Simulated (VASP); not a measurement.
# BaZrO3 (Pm-3m) in VASP: further runs

Aim: see how the results for BaZrO3 move with the level of theory and the settings. Levels: revPBE, PBE. Tasks: single point.

Program: VASP 6.6.1. These are calculated values, not measurements. Logs are shortened: lines on timing, memory, paths and dates and some standing lists are left out, and cuts for length are marked.

### Step 1. The cell of the first run

Symmetry: Pm-3m, No. 221, cubic system. Conventional cell: a = 4.227 Å, b = 4.227 Å, c = 4.227 Å, α = 90.00°, β = 90.00°, γ = 90.00°. Ba (site symmetry m-3m) has 12 O at 2.99 Å and 8 Zr at 3.66 Å within 3.9 Å. Within 2.8 Å of Zr (site symmetry m-3m) lie 6 O at 2.11 Å. Within 2.8 Å of O (site symmetry 4/mmm) lie 2 Zr at 2.11 Å.

### Step 2. Single point, revPBE, non-collinear spin, zero start, spin-orbit coupling

Contents of INCAR:

```
  PREC = Accurate
  ENCUT = 520
  EDIFF = 1E-6
  ISMEAR = 0
  SIGMA = 0.05
  LREAL = False
  LASPH = True
  NELM = 150
  ALGO = Normal
  ISIF = 2
  LWAVE = False
  LCHARG = True
  MAGMOM = 0 0 0 0 0 0 0 0 0 0 0 0 0 0 0
  LORBIT = 11
  LSORBIT = True
  GGA_COMPAT = False
  LORBMOM = True
  LMAXMIX = 4
  GGA = RE
  LVHAR = True
  NBANDS = 55
```

Contents of KPOINTS:

```
Automatic mesh
0
Gamma
  6 6 6
```

Contents of POSCAR:

```
BaZrO3
1.0
    4.2271748875      0.0000000000      0.0000000000
    0.0000000000      4.2271748875      0.0000000000
    0.0000000000      0.0000000000      4.2271748875
Ba Zr O
1 1 3
Direct
    0.0000000000      0.0000000000      0.0000000000
    0.5000000000      0.5000000000      0.5000000000
    0.0000000000      0.5000000000      0.5000000000
    0.5000000000      0.5000000000      0.0000000000
    0.5000000000      0.0000000000      0.5000000000
```

Potentials or basis: VASP PAW PBE potentials, release 64 (Ba_sv, Zr_sv, O).

On the command line:

```bash
> cat potpaw_PBE.64/Ba_sv/POTCAR potpaw_PBE.64/Zr_sv/POTCAR potpaw_PBE.64/O/POTCAR > POTCAR
> mpirun -np 1 vasp_ncl > vasp.out
```

OUTCAR:

```text
PREC = Accurate
   ENCUT = 520
   EDIFF = 1E-6
   ISMEAR = 0
   LREAL = False
   LASPH = True
   NELM = 150
   ISIF = 2
   LORBIT = 11
   LSORBIT = True
   GGA = RE

 ion  position               nearest neighbor table
   1  0.000  0.000  0.000-   3 2.99   4 2.99   5 2.99   3 2.99   5 2.99   3 2.99   4 2.99   3 2.99
                             4 2.99   5 2.99   5 2.99   4 2.99   2 3.66   2 3.66   2 3.66   2 3.66
   2  0.500  0.500  0.500-   3 2.11   4 2.11   5 2.11   4 2.11   5 2.11   3 2.11   1 3.66   1 3.66
                             1 3.66   1 3.66   1 3.66   1 3.66   1 3.66   1 3.66
   3  0.000  0.500  0.500-   2 2.11   2 2.11   1 2.99   1 2.99   1 2.99   1 2.99
   4  0.500  0.500  0.000-   2 2.11   2 2.11   1 2.99   1 2.99   1 2.99   1 2.99
   5  0.500  0.000  0.500-   2 2.11   2 2.11   1 2.99   1 2.99   1 2.99   1 2.99

  LATTYP: Found a simple cubic cell.
 ALAT       =     4.2271748875

  Lattice vectors:

 A1 = (   4.2271748875,   0.0000000000,   0.0000000000)
 A2 = (   0.0000000000,   4.2271748875,   0.0000000000)
 A3 = (   0.0000000000,   0.0000000000,   4.2271748875)

Analysis of symmetry for initial positions (statically):
=====================================================================
 Subroutine PRICEL returns:
 Original cell was already a primitive cell.

 Routine SETGRP: Setting up the symmetry group for a
 simple cubic supercell.

 Subroutine GETGRP returns: Found 48 space group operations
 (whereof 48 operations were pure point group operations)
 out of a pool of 48 trial point group operations.

The static configuration has the point symmetry O_h .

Analysis of symmetry for dynamics (positions and initial velocities):
=====================================================================
 Subroutine PRICEL returns:
 Original cell was already a primitive cell.

 Routine SETGRP: Setting up the symmetry group for a
 simple cubic supercell.

 Subroutine GETGRP returns: Found 48 space group operations
 (whereof 48 operations were pure point group operations)
 out of a pool of 48 trial point group operations.

The dynamic configuration has the point symmetry O_h .

Analysis of structural, dynamic, and magnetic symmetry:
=====================================================================
 Subroutine PRICEL returns:
 Original cell was already a primitive cell.

 Routine SETGRP: Setting up the symmetry group for a
 simple cubic supercell.

 Subroutine GETGRP returns: Found 48 space group operations
 (whereof 48 operations were pure point group operations)
 out of a pool of 48 trial point group operations.

The overall configuration has the point symmetry O_h .

 Subroutine INISYM returns: Found 48 space group operations
 (whereof 48 operations are pure point group operations),
 and found     1 'primitive' translations

----------------------------------------------------------------------------------------

                                     Primitive cell

  volume of cell :      75.5354

  direct lattice vectors                    reciprocal lattice vectors
     4.227174888  0.000000000  0.000000000     0.236564615  0.000000000  0.000000000
     0.000000000  4.227174888  0.000000000     0.000000000  0.236564615  0.000000000
     0.000000000  0.000000000  4.227174888     0.000000000  0.000000000  0.236564615

  length of vectors
     4.227174888  4.227174888  4.227174888     0.236564615  0.236564615  0.236564615

  position of ions in fractional coordinates (direct lattice)
     0.000000000  0.000000000  0.000000000
     0.500000000  0.500000000  0.500000000
     0.000000000  0.500000000  0.500000000
     0.500000000  0.500000000  0.000000000
     0.500000000  0.000000000  0.500000000

  ion indices of the primitive-cell ions
   primitive index   ion index
                 1           1
                 2           2
                 3           3
                 4           4
                 5           5

----------------------------------------------------------------------------------------

 KPOINTS: Automatic mesh

Automatic generation of k-mesh.
 Grid dimensions read from file:
 generate k-points for:    6    6    6

 Generating k-lattice:

  Cartesian coordinates                     Fractional coordinates (reciprocal lattice)
     0.039427436  0.000000000  0.000000000     0.166666667  0.000000000  0.000000000
     0.000000000  0.039427436  0.000000000     0.000000000  0.166666667  0.000000000
     0.000000000  0.000000000  0.039427436     0.000000000  0.000000000  0.166666667

  Length of vectors
     0.039427436  0.039427436  0.039427436

  Shift w.r.t. Gamma in fractional coordinates (k-lattice)
     0.000000000  0.000000000  0.000000000

 Subroutine IBZKPT returns following result:
 ===========================================
[... 69 lines left out ...]
   LHFCALC =     F    Hartree Fock is set to
   AEXX    =    0.0000 exact exchange contribution
   IVDW    =     0    specifies the selected vdW correction
   LEPSILON=     F    determine dielectric tensor
   LRPA    =     F    only Hartree local field effects (RPA)
 Gauss-broadening in eV      SIGMA  =   0.05
  energy-cutoff  :      520.00
  volume of cell :       75.54
 maximum number of plane-waves:      4108
 NGX is ok and might be reduce to    32
   NGX = 15   NGY = 15   NGZ = 15

 number of electron      39.9999986 magnetization      -0.0000000     -0.0000000     -0.0000000

 number of electron      39.9999986 magnetization      -0.0000000     -0.0000000      0.0000000

 number of electron      39.9999986 magnetization       0.0000000      0.0000000     -0.0000000

 number of electron      39.9999986 magnetization       0.0000000      0.0000000      0.0000000

 Free energy of the ion-electron system (eV)
  ---------------------------------------------------
  ext. energy  EPLUGINS =         0.00000000
  ---------------------------------------------------
  free energy    TOTEN  =       -40.23246579 eV

  energy without entropy =      -40.23246579  energy(sigma->0) =      -40.23246579

 E-fermi :   4.0676     XC(G=0): -10.4848

 val. band max:        3.7247478214   @ k =   0.5000   0.5000   0.5000
 cond. band min:       6.8555800429   @ k =   0.0000   0.0000   0.0000
 fundamental gap:      3.1308322215
 Fermi energy:         4.0675650822

 k-point     1 :       0.0000    0.0000    0.0000
  band No.  band energies     occupation
      1     -43.5077      1.00000
      2     -43.5077      1.00000
      3     -22.7671      1.00000
      4     -22.7671      1.00000
      5     -21.7327      1.00000
      6     -21.7327      1.00000
[... 1089 lines left out ...]
     51      10.5718      0.00000
     52      10.5718      0.00000
 [bands above 52 left out]

------------------------ aborting loop because EDIFF is reached ----------------------------------------

  FORCE on cell =-STRESS in cart. coord.  units (eV):
  Direction    XX          YY          ZZ          XY          YZ          ZX
  --------------------------------------------------------------------------------------
  -------------------------------------------------------------------------------------
  Total        1.6246579      1.6246579      1.6246579     -0.0000000     -0.0000000      0.0000000
  in kB       34.4605222     34.4605222     34.4605222     -0.0000000     -0.0000000      0.0000000
  external PRESSURE =      34.4605222 kB  Pullay stress =       0.0000000 kB

 VOLUME and BASIS-vectors are now :
 -----------------------------------------------------------------------------
  energy-cutoff  :      520.00
  volume of cell :       75.54
      direct lattice vectors                 reciprocal lattice vectors
     4.227174888  0.000000000  0.000000000     0.236564615  0.000000000  0.000000000
     0.000000000  4.227174888  0.000000000     0.000000000  0.236564615  0.000000000
     0.000000000  0.000000000  4.227174888     0.000000000  0.000000000  0.236564615

 POSITION                                       TOTAL-FORCE (eV/Angst)
 -----------------------------------------------------------------------------------
      0.00000      0.00000      0.00000         0.000000      0.000000      0.000000
      2.11359      2.11359      2.11359         0.000000      0.000000      0.000000
      0.00000      2.11359      2.11359         0.000000      0.000000      0.000000
      2.11359      2.11359      0.00000         0.000000      0.000000      0.000000
      2.11359      0.00000      2.11359         0.000000      0.000000      0.000000
 -----------------------------------------------------------------------------------
    total drift:                                0.000000     -0.000000     -0.000000

  FREE ENERGIE OF THE ION-ELECTRON SYSTEM (eV)
  ---------------------------------------------------
  free  energy   TOTEN  =       -40.2324657869 eV

  energy  without entropy=      -40.2324657869  energy(sigma->0) =      -40.23246579

 orbital moment (x)

 # of ion     p       d       tot
 ----------------------------------------
  1         0.000  -0.000  -0.000
  2         0.000  -0.000  -0.000
  3         0.000   0.000   0.000
  4         0.000   0.000   0.000
  5         0.000   0.000   0.000
 ----------------------------------------
            0.000  -0.000  -0.000

 orbital moment (y)

 # of ion     p       d       tot
 ----------------------------------------
  1         0.000  -0.000  -0.000
  2         0.000   0.000   0.000
  3         0.000   0.000   0.000
  4         0.000   0.000   0.000
  5        -0.000   0.000  -0.000
 ----------------------------------------
            0.000  -0.000  -0.000

 orbital moment (z)

 # of ion     p       d       tot
 ----------------------------------------
  1         0.000   0.000   0.000
  2         0.000   0.000   0.000
  3         0.000   0.000   0.000
  4         0.000   0.000   0.000
  5         0.000   0.000   0.000
 ----------------------------------------
            0.000   0.000   0.000

 Spin-Orbit-Coupling matrix elements

 Ion:    1  E_soc:     -0.3823136
 l=   1
     0.0000000    -0.0635797    -0.0635797
    -0.0635797     0.0000000    -0.0635797
    -0.0635797    -0.0635797     0.0000000
 l=   2
     0.0000000    -0.0000315     0.0000000    -0.0000315    -0.0001076
    -0.0000315     0.0000000    -0.0000807    -0.0000315    -0.0000269
     0.0000000    -0.0000807     0.0000000    -0.0000807     0.0000000
    -0.0000315    -0.0000315    -0.0000807     0.0000000    -0.0000269
    -0.0001076    -0.0000269     0.0000000    -0.0000269     0.0000000
 l=   3
     0.0000000     0.0000000     0.0000000     0.0000000     0.0000000     0.0000000     0.0000000
     0.0000000     0.0000000     0.0000000     0.0000000     0.0000000     0.0000000     0.0000000
     0.0000000     0.0000000     0.0000000     0.0000000     0.0000000     0.0000000     0.0000000
     0.0000000     0.0000000     0.0000000     0.0000000     0.0000000     0.0000000     0.0000000
[... 69 lines left out ...]
 l=   2
     0.0000000     0.0000000     0.0000000     0.0000000     0.0000000
     0.0000000     0.0000000     0.0000000     0.0000000     0.0000000
     0.0000000     0.0000000     0.0000000     0.0000000     0.0000000
     0.0000000     0.0000000     0.0000000     0.0000000     0.0000000
     0.0000000     0.0000000     0.0000000     0.0000000     0.0000000
 l=   3
     0.0000000     0.0000000     0.0000000     0.0000000     0.0000000     0.0000000     0.0000000
     0.0000000     0.0000000     0.0000000     0.0000000     0.0000000     0.0000000     0.0000000
     0.0000000     0.0000000     0.0000000     0.0000000     0.0000000     0.0000000     0.0000000
     0.0000000     0.0000000     0.0000000     0.0000000     0.0000000     0.0000000     0.0000000
     0.0000000     0.0000000     0.0000000     0.0000000     0.0000000     0.0000000     0.0000000
     0.0000000     0.0000000     0.0000000     0.0000000     0.0000000     0.0000000     0.0000000
     0.0000000     0.0000000     0.0000000     0.0000000     0.0000000     0.0000000     0.0000000

 total charge

# of ion       s       p       d       tot
------------------------------------------
    1        2.002   5.643   0.255   7.901
    2        2.192   6.080   1.396   9.668
    3        1.564   3.481   0.000   5.045
    4        1.564   3.481   0.000   5.045
    5        1.564   3.481   0.000   5.045
--------------------------------------------------
tot          8.886  22.167   1.651  32.704

 magnetization (x)

# of ion       s       p       d       tot
------------------------------------------
    1        0.000   0.000  -0.000  -0.000
    2       -0.000  -0.000   0.000  -0.000
    3        0.000  -0.000   0.000  -0.000
    4        0.000   0.000   0.000   0.000
    5       -0.000  -0.000   0.000  -0.000
--------------------------------------------------
tot         -0.000  -0.000  -0.000  -0.000

 magnetization (y)

# of ion       s       p       d       tot
------------------------------------------
    1       -0.000   0.000   0.000   0.000
    2       -0.000   0.000  -0.000  -0.000
    3        0.000   0.000   0.000   0.000
    4       -0.000   0.000   0.000   0.000
    5       -0.000   0.000   0.000  -0.000
--------------------------------------------------
tot         -0.000   0.000   0.000   0.000

 magnetization (z)

# of ion       s       p       d       tot
------------------------------------------
    1        0.000   0.000  -0.000  -0.000
    2       -0.000  -0.000   0.000  -0.000
    3        0.000   0.000   0.000   0.000
    4        0.000  -0.000   0.000  -0.000
    5        0.000   0.000   0.000   0.000
--------------------------------------------------
tot          0.000   0.000  -0.000   0.000
```

It took 69 s on 1 thread of Intel Xeon 6975P-C (Granite Rapids), shared host; peak memory 0.39 GiB.

What came out:

```yaml
Free_energy: -40.2325 eV
Pressure: 3.4 GPa
Net_moment: 0.00 μB per cell
Valence_electrons_inside_the_program's_atomic_spheres: Ba 7.90; Zr 9.67; O 5.04
```

Moments on the atoms (μB; x, y, z):
```
Ba  0.00 0.00 0.00
Zr  0.00 0.00 0.00
O   0.00 0.00 0.00
O   0.00 0.00 0.00
O   0.00 0.00 0.00
```

Caveat: the cell stands under pressure; the PAW data sets were made with another functional, which shifts forces and pressure a little.

(Part 1 of 2 ends here.)
